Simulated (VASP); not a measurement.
A run of VASP 6.6.1 is set up as follows.

INCAR

```
  ALGO = Normal
  EDIFF = 1E-6
  ENCUT = 520
  GGA = PE
  ISIF = 2
  ISMEAR = 0
  LASPH = T
  LCHARG = F
  LREAL = F
  LWAVE = F
  NBANDS = 15
  NELM = 60
  PREC = Accurate
  SIGMA = 0.15
```

The input KPOINTS:

```
k-points
0
Gamma
  18 18 18
```

The input POSCAR:

```
ZrC
1.0
    0.0000000000      2.3502100000      2.3854631500
    2.3502100000      0.0000000000      2.3854631500
    2.3502100000      2.3502100000      0.0000000000
Zr C
1 1
Direct
    0.5000000000      0.5000000000      0.5000000000
    0.0000000000      0.0000000000      0.0000000000
```

Potentials or basis: VASP PAW PBE potentials, release 64 (Zr_sv, C).

Command:

```sh
$ cat potpaw_PBE.64/Zr_sv/POTCAR potpaw_PBE.64/C/POTCAR > POTCAR
$ mpirun -np 1 vasp_std > vasp.out
```

(1) Predict the band gap on the k mesh.

(2) Predict the pressure.

Answers

(1) zero (bands 8 and 9 overlap by 1.33 eV).

(2) -1.8 GPa.

Caveat: the cell differs from its parent crystal (strain +0.000 along x and y, +0.015 along z).

Cost: the PBE single point behind this (2 atoms in its input) took 91 s of wall time on one MPI rank of Intel Xeon 6975P-C (Granite Rapids). The host was shared with other jobs.
